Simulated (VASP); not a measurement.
# Bi2Te3 (R-3m) in VASP: notebook

The runs below take Bi2Te3 through single point, with LDA.

All numbers are computed with VASP 6.6.1; they aren't measurements. Logs are shortened: lines on timing, memory, paths and dates and some standing lists are left out, and cuts for length are marked.

## 1. The cell of the first run

Symmetry: R-3m, No. 166, trigonal system. Conventional cell: a = 4.418 Å, b = 4.418 Å, c = 32.257 Å, α = 90.00°, β = 90.00°, γ = 120.00°. Bi (site symmetry 3m) has 6 Te at 3.07 to 3.27 Å within 4.0 Å. Within 4.2 Å of Te (site symmetry 3m) lie 3 Bi at 3.07 Å and 3 Te at 4.12 Å. Within 4.6 Å of Te (site symmetry -3m) lie 6 Bi at 3.27 Å and 12 Te at 4.42 to 4.54 Å.

## 2. Single point, LDA

INCAR reads:

```
ALGO = Normal ; EDIFF = 1E-6
ENCUT = 500 ; GGA_COMPAT = F
ISIF = 2 ; ISMEAR = 0
LASPH = T ; LCHARG = F
LREAL = F ; LWAVE = F
NBANDS = 32 ; NELM = 120
PREC = Accurate ; SIGMA = 0.1
```

KPOINTS reads:

```
k-points
0
Gamma
  6 6 6
```

POSCAR reads:

```
Bi2Te3
1.0
    2.2090652200      1.2754044000     10.7524330100
   -2.2090652200      1.2754044000     10.7524330100
    0.0000000000     -2.5508088000     10.7524330100
Bi Te
2 3
Direct
    0.6031702300      0.6031702300      0.6031702300
    0.3968297700      0.3968297700      0.3968297700
    0.7831922600      0.7831922600      0.7831922600
    1.0000000000      0.0000000000      0.0000000000
    0.2168077400      0.2168077400      0.2168077400
```

Potentials or basis: VASP PAW LDA potentials, release 64 (Bi_d, Te).

Started as:

```console
$ cat potpaw_LDA.64/Bi_d/POTCAR potpaw_LDA.64/Te/POTCAR > POTCAR
$ mpirun -np 1 vasp_std > vasp.out
```

OUTCAR:

```text
EDIFF = 1E-6
   ENCUT = 500
   ISIF = 2
   ISMEAR = 0
   LASPH = T
   LREAL = F
   NELM = 120
   PREC = Accurate

 ion  position               nearest neighbor table
   1  0.603  0.603  0.603-   5 3.07   5 3.07   5 3.07   4 3.27   4 3.27   4 3.27
   2  0.397  0.397  0.397-   3 3.07   3 3.07   3 3.07   4 3.27   4 3.27   4 3.27
   3  0.783  0.783  0.783-   2 3.07   2 3.07   2 3.07
   4  0.000  0.000  0.000-   1 3.27   1 3.27   2 3.27   2 3.27   1 3.27   2 3.27
   5  0.217  0.217  0.217-   1 3.07   1 3.07   1 3.07

  LATTYP: Found a trigonal (rhomboedric) cell.
 ALAT       =    11.0508570330
 COS(alpha) =     0.9200800596

  Lattice vectors:

 A1 = (   2.2090652200,   1.2754044000,  10.7524330100)
 A2 = (  -2.2090652200,   1.2754044000,  10.7524330100)
 A3 = (   0.0000000000,  -2.5508088000,  10.7524330100)

Analysis of symmetry for initial positions (statically):
=====================================================================
 Subroutine PRICEL returns:
 Original cell was already a primitive cell.

 Routine SETGRP: Setting up the symmetry group for a
 trigonal (rhombohedral) supercell.

 Subroutine GETGRP returns: Found 12 space group operations
 (whereof 12 operations were pure point group operations)
 out of a pool of 12 trial point group operations.

The static configuration has the point symmetry D_3d.

Analysis of symmetry for dynamics (positions and initial velocities):
=====================================================================
 Subroutine PRICEL returns:
 Original cell was already a primitive cell.

 Routine SETGRP: Setting up the symmetry group for a
 trigonal (rhombohedral) supercell.

 Subroutine GETGRP returns: Found 12 space group operations
 (whereof 12 operations were pure point group operations)
 out of a pool of 12 trial point group operations.

The dynamic configuration has the point symmetry D_3d.

 Subroutine INISYM returns: Found 12 space group operations
 (whereof 12 operations are pure point group operations),
 and found     1 'primitive' translations

----------------------------------------------------------------------------------------

                                     Primitive cell

  volume of cell :     181.7668

  direct lattice vectors                    reciprocal lattice vectors
     2.209065220  1.275404400 10.752433010     0.226340081  0.130677506  0.031000736
    -2.209065220  1.275404400 10.752433010    -0.226340081  0.130677506  0.031000736
     0.000000000 -2.550808800 10.752433010     0.000000000 -0.261355013  0.031000736

  length of vectors
    11.050857033 11.050857033 11.050857033     0.263187174  0.263187174  0.263187174

  position of ions in fractional coordinates (direct lattice)
     0.603170230  0.603170230  0.603170230
     0.396829770  0.396829770  0.396829770
     0.783192260  0.783192260  0.783192260
     0.000000000  0.000000000  0.000000000
     0.216807740  0.216807740  0.216807740

  ion indices of the primitive-cell ions
   primitive index   ion index
                 1           1
                 2           2
                 3           3
                 4           4
                 5           5

----------------------------------------------------------------------------------------

 KPOINTS: k-points

Automatic generation of k-mesh.
 Grid dimensions read from file:
 generate k-points for:    6    6    6

 Generating k-lattice:

  Cartesian coordinates                     Fractional coordinates (reciprocal lattice)
     0.037723347  0.021779584  0.005166789     0.166666667  0.000000000  0.000000000
    -0.037723347  0.021779584  0.005166789     0.000000000  0.166666667  0.000000000
     0.000000000 -0.043559169  0.005166789     0.000000000  0.000000000  0.166666667

  Length of vectors
     0.043864529  0.043864529  0.043864529

  Shift w.r.t. Gamma in fractional coordinates (k-lattice)
     0.000000000  0.000000000  0.000000000

 Subroutine IBZKPT returns following result:
 ===========================================

 Found     32 irreducible k-points:

 Following reciprocal coordinates:
            Coordinates               Weight
  0.000000  0.000000  0.000000      1.000000
  0.166667 -0.000000 -0.000000      6.000000
  0.333333  0.000000 -0.000000      6.000000
  0.500000  0.000000 -0.000000      3.000000
  0.166667  0.166667 -0.000000      6.000000
  0.333333  0.166667 -0.000000     12.000000
[... 16 lines left out ...]
  0.500000  0.500000  0.166667      6.000000
 -0.333333  0.500000  0.166667     12.000000
 [... further k-points ...]
   k-points           NKPTS =     32   k-points in BZ     NKDIM =     32   number of bands    NBANDS=     32
   number of dos      NEDOS =    301   number of ions     NIONS =      5
   total plane-waves  NPLWV = 592704
   dimension x,y,z NGX =    84 NGY =   84 NGZ =   84
   dimension x,y,z NGXF=   168 NGYF=  168 NGZF=  168
   ions per type =               2   3
   NGX,Y,Z   is equivalent  to a cutoff of  12.64, 12.64, 12.64 a.u.
   NGXF,Y,Z  is equivalent  to a cutoff of  25.27, 25.27, 25.27 a.u.
 SYSTEM =  unknown system
   PREC   = accura    normal or accurate (medium, high low for compatibility)
   ISTART =      0    job   : 0-new  1-cont  2-samecut
   ICHARG =      2    charge: 1-file 2-atom 10-const
   ISPIN  =      1    spin polarized calculation?
   LNONCOLLINEAR =      F non collinear calculations
   LSORBIT =      F    spin-orbit coupling
   LASPH  =      T    aspherical Exc in radial PAW
   ENCUT  =  500.0 eV  36.75 Ry    6.06 a.u.  20.15 20.15 20.15*2*pi/ulx,y,z
   NELM   =    120;   NELMIN=  2; NELMDL= -5     # of ELM steps
   EDIFF  = 0.1E-05   stopping-criterion for ELM
   LREAL  =      F    real-space projection
   EDIFFG = 0.1E-04   stopping-criterion for IOM
   NSW    =      0    number of steps for IOM
   IBRION =     -1    ionic relax: 0-MD 1-quasi-New 2-CG
   NFREE  =      0    steps in history (QN), initial steepest desc. (CG)
   ISIF   =      2    stress and relaxation
   ISYM   =      2    0-nonsym 1-usesym 2-fastsym
   POTIM  = 0.5000    time-step for ionic-motion
   TEBEG  =    0.0;   TEEND  =   0.0 temperature during run
   PSTRESS=    0.0 pullay stress
   NELECT =      48.0000    total number of electrons
   NUPDOWN=      -1.0000    fix difference up-down
   EMIN   =  10.00;   EMAX   =-10.00  energy-range for DOS
   EFERMI =   0.00;   METHOD = LEGACY
   ISMEAR =     0;   SIGMA  =   0.10  broadening in eV -4-tet -1-fermi 0-gaus
   EFERMI_NEDOS =   21; number of points for ismear=-14 and -15
   IALGO  =     38    algorithm
   IMIX   =      4    mixing-type and parameters
     AMIX     =   0.40;   BMIX     =  1.00
     AMIX_MAG =   1.60;   BMIX_MAG =  1.00
  volume/ion in A,a.u.               =      36.35       245.32
  Fermi-wavevector in a.u.,A,eV,Ry     =   1.050309  1.984796 15.009254  1.103149
  Thomas-Fermi vector in A             =   2.185307
   LORBIT       =      0    0 simple, 1 ext, 2 COOP (PROOUT), +10 PAW based schemes
   GGA     = CA    functional components
   LHFCALC =     F    Hartree Fock is set to
   AEXX    =    0.0000 exact exchange contribution
   IVDW    =     0    specifies the selected vdW correction
   LEPSILON=     F    determine dielectric tensor
   LRPA    =     F    only Hartree local field effects (RPA)
 non-spin polarized calculation
 Gauss-broadening in eV      SIGMA  =   0.10
  energy-cutoff  :      500.00
  volume of cell :      181.77
 maximum number of plane-waves:      4632
 NGX is ok and might be reduce to    84

 number of electron      47.9999999 magnetization

 Free energy of the ion-electron system (eV)
  ---------------------------------------------------
  ext. energy  EPLUGINS =         0.00000000
  ---------------------------------------------------
  free energy    TOTEN  =       -21.43893317 eV

  energy without entropy =      -21.43893203  energy(sigma->0) =      -21.43893260

 E-fermi :   5.1435     XC(G=0):  -9.2253

 val. band max:        4.8936240522   @ k =   0.0000   0.0000   0.0000
 cond. band min:       5.3919285966   @ k =   0.0000   0.0000   0.0000
 fundamental gap:      0.4983045444
 Fermi energy:         5.1435201514

 k-point     1 :       0.0000    0.0000    0.0000
  band No.  band energies     occupation
      1     -17.9323      2.00000
      2     -17.9323      2.00000
      3     -17.9310      2.00000
      4     -17.9310      2.00000
      5     -17.9214      2.00000
      6     -17.9202      2.00000
[... 24 lines left out ...]
     31      10.0836      0.00000
     32      11.0603      0.00000

 k-point     2 :       0.1667   -0.0000   -0.0000
  band No.  band energies     occupation
      1     -17.9346      2.00000
      2     -17.9330      2.00000
      3     -17.9302      2.00000
      4     -17.9290      2.00000
      5     -17.9204      2.00000
      6     -17.9190      2.00000
[... 24 lines left out ...]
     31       9.5885      0.00000
     32      10.3696      0.00000

 k-point     3 :       0.3333    0.0000   -0.0000
  band No.  band energies     occupation
      1     -17.9397      2.00000
      2     -17.9375      2.00000
      3     -17.9280      2.00000
      4     -17.9261      2.00000
      5     -17.9224      2.00000
      6     -17.9205      2.00000
[... 24 lines left out ...]
     31       9.1126      0.00000
     32      10.5746      0.00000

 k-point     4 :       0.5000    0.0000   -0.0000
  band No.  band energies     occupation
      1     -17.9424      2.00000
      2     -17.9399      2.00000
      3     -17.9277      2.00000
      4     -17.9253      2.00000
      5     -17.9234      2.00000
      6     -17.9214      2.00000
[... 654 lines left out ...]
     31       9.2173      0.00000
     32      10.9265      0.00000

 k-point    23 :       0.5000    0.5000    0.1667
  band No.  band energies     occupation
      1     -17.9397      2.00000
      2     -17.9375      2.00000
      3     -17.9280      2.00000
      4     -17.9261      2.00000
      5     -17.9224      2.00000
      6     -17.9205      2.00000
[... 24 lines left out ...]
     31       9.0264      0.00000
     32      10.3207      0.00000

 k-point    24 :      -0.3333    0.5000    0.1667
  band No.  band energies     occupation
      1     -17.9394      2.00000
      2     -17.9375      2.00000
      3     -17.9297      2.00000
      4     -17.9273      2.00000
      5     -17.9211      2.00000
      6     -17.9195      2.00000
[... 24 lines left out ...]
     31       9.5420      0.00000
     32      10.4834      0.00000

 [... further k-points ...]

------------------------ aborting loop because EDIFF is reached ----------------------------------------

  FORCE on cell =-STRESS in cart. coord.  units (eV):
  Direction    XX          YY          ZZ          XY          YZ          ZX
  --------------------------------------------------------------------------------------
  -------------------------------------------------------------------------------------
  Total       -2.7871803     -2.7871803     -2.9667149      0.0000000      0.0000000      0.0000000
  in kB      -24.5675130    -24.5675130    -26.1500151      0.0000000      0.0000000      0.0000000
  external PRESSURE =     -25.0950137 kB  Pullay stress =       0.0000000 kB

 VOLUME and BASIS-vectors are now :
 -----------------------------------------------------------------------------
  energy-cutoff  :      500.00
  volume of cell :      181.77
      direct lattice vectors                 reciprocal lattice vectors
     2.209065220  1.275404400 10.752433010     0.226340081  0.130677506  0.031000736
    -2.209065220  1.275404400 10.752433010    -0.226340081  0.130677506  0.031000736
     0.000000000 -2.550808800 10.752433010     0.000000000 -0.261355013  0.031000736

 POSITION                                       TOTAL-FORCE (eV/Angst)
 -----------------------------------------------------------------------------------
      0.00000      0.00000     19.45664         0.000000     -0.000000      0.052934
      0.00000      0.00000     12.80066         0.000000     -0.000000     -0.052934
      0.00000      0.00000     25.26367         0.000000      0.000000     -0.065910
      0.00000      0.00000      0.00000        -0.000000     -0.000000     -0.000000
      0.00000      0.00000      6.99363         0.000000      0.000000      0.065910
 -----------------------------------------------------------------------------------
    total drift:                               -0.000000      0.000000      0.000000

  FREE ENERGIE OF THE ION-ELECTRON SYSTEM (eV)
  ---------------------------------------------------
  free  energy   TOTEN  =       -21.4389331703 eV

  energy  without entropy=      -21.4389320314  energy(sigma->0) =      -21.43893260
```

Wall time 28 min (1 thread of Oxide Virtual Turin-like, shared host); peak memory 0.76 GiB.

Results:

```yaml
Free_energy: -21.4389 eV
Pressure: -2.5 GPa
Largest_force: 0.066 eV/Å
Band_gap_on_the_k_mesh: 0.50 eV
```

Forces in eV/Å, atoms in the order of the input:
```
Bi   0.000  0.000  0.053
Bi   0.000  0.000 -0.053
Te   0.000  0.000 -0.066
Te   0.000  0.000  0.000
Te   0.000  0.000  0.066
```

Caveat: spin-orbit coupling is left out, which moves the levels of the heavy elements. A k mesh can miss the band edges.

(Part 1 of 2 ends here.)
